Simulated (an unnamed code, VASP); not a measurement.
MgTe: VASP beside the unnamed code

```
Mg Te
1.0
     4.60307    0.00000    0.00000
     0.00000    6.50973    0.00000
     0.00000    0.00000   41.61840
Mg Te
13 13
Cartesian
  0.0000 0.4182 7.5502
  2.3015 3.1762 9.1870
  4.6031 -0.0497 11.6328
  2.3015 3.2043 13.8791
  4.6031 -0.0377 16.2095
  2.3015 3.2192 18.5017
  0.0000 -0.0329 20.8092
  2.3015 3.2192 23.1168
  4.6031 -0.0377 25.4089
  2.3015 3.2043 27.7393
  4.6031 -0.0497 29.9856
  2.3015 3.1762 32.4315
  0.0000 0.4182 34.0682
  2.3015 1.7207 6.8130
  4.6031 4.8170 9.3371
  2.3015 1.5916 11.5578
  4.6031 4.8306 13.9191
  2.3015 1.5899 16.1949
  0.0000 4.8459 18.5101
  2.3015 1.5958 20.8092
  4.6031 4.8459 23.1083
  2.3015 1.5899 25.4235
  4.6031 4.8306 27.6993
  2.3015 1.5916 30.0606
  0.0000 4.8170 32.2814
  2.3015 1.7207 34.8054
```

Alike in both runs: functional PBE; k mesh 4 × 3 × 1; occupations gaussian, width 0.03 eV; no spin polarisation.

The unnamed code relaxed the structure, and its values are those at the end. VASP's run is a single point on that final structure, the one shown.

```csv
,VASP,unnamed code
version,VASP 6.6.1,unnamed code
potentials or method,"VASP PAW PBE potentials, release 64 (Mg, Te), cutoff 520 eV","scalar-relativistic, plane waves, PAW"
valence electrons in the cell,104,338
```

|  | VASP | unnamed code | unnamed code less VASP |
| --- | --- | --- | --- |
| gap on the k mesh at the Fermi level (eV) | 2.37 | 2.39 | +0.011 |
| least direct gap on the mesh (eV) | 2.37 | 2.39 | +0.011 |
| rms of the force components (eV/Å) | 0.007 | 0.007 | -0.0001 |

VASP's potentials hold 104 valence electrons a cell and the unnamed code's 338, so a difference there can come from the potentials and not from the codes. The unnamed code's warnings: vacuum density over bound.

Neither program's run includes spin-orbit coupling.

Cost of the runs:

- unnamed code: 125 s of wall time on 4 threads of an Intel Xeon 6975P-C (Granite Rapids), started by `dft run input.yaml --threads 4 --pin off --max-ram 12288MiB --backend cpu --events-out ev --progress --plain --runs-dir out`.

Each time is that of a single run on a shared host, so it is rough. The unnamed code's time covers its whole relaxation, of 6 steps. The unnamed code was a development build. These times show the scale of the cost.
